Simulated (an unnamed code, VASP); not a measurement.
**Ta3TiN4 in VASP and in the unnamed code**

```
Ti Ta N
1.0
     2.94270    0.00000    0.00000
    -1.47135    2.54845    0.00000
     0.00000    0.00000   11.38258
Ti Ta N
1 3 4
Direct
  0.00000 0.00000 0.50000
  0.00000 0.00000 0.00000
  0.00000 0.00000 0.25496
  0.00000 0.00000 0.74504
  0.66667 0.33333 0.87328
  0.66667 0.33333 0.12672
  0.66667 0.33333 0.37788
  0.66667 0.33333 0.62212
```

Alike in both runs: functional PBE; k mesh 12 × 12 × 4; occupations gaussian, width 0.1 eV; collinear spin.

The unnamed code relaxed the structure, and its values are those at the end. VASP's run is a single point on that final structure, the one shown.

```csv
,VASP,unnamed code
version,VASP 6.6.1,unnamed code
potentials or method,"VASP PAW PBE potentials, release 64 (Ti_sv, Ta_pv, N)","scalar-relativistic, plane waves, PAW"
plane-wave cutoff (eV),600,420
valence electrons in the cell,65,71
```

```csv
,VASP,unnamed code,unnamed code less VASP
gap on the k mesh at the Fermi level (eV),none,none,-
pressure (GPa),0.5,0.0,-0.52
rms of the force components (eV/Å),0.006,0.000,-0.0055
net moment per atom (μB),0.00,0.00,0.000
```

A gap of «none» marks a metal or a gap that the smearing closes. VASP's potentials hold 65 valence electrons a cell and the unnamed code's 71, so a difference there can come from the potentials and not from the codes. The unnamed code's warnings: seeded moment not kept.

Neither program's run includes spin-orbit coupling.

Time and hardware:

- unnamed code: 28 s of wall time on 4 threads of an Arm Neoverse V2, started by `dft run input.yaml --threads 4 --pin off --max-ram 8192MiB --backend cpu --events-out ev --progress --plain --runs-dir out`.

Each time is that of a single run on a shared host, so it is rough. The unnamed code's time covers its whole relaxation, of 2 steps. The unnamed code was a development build.
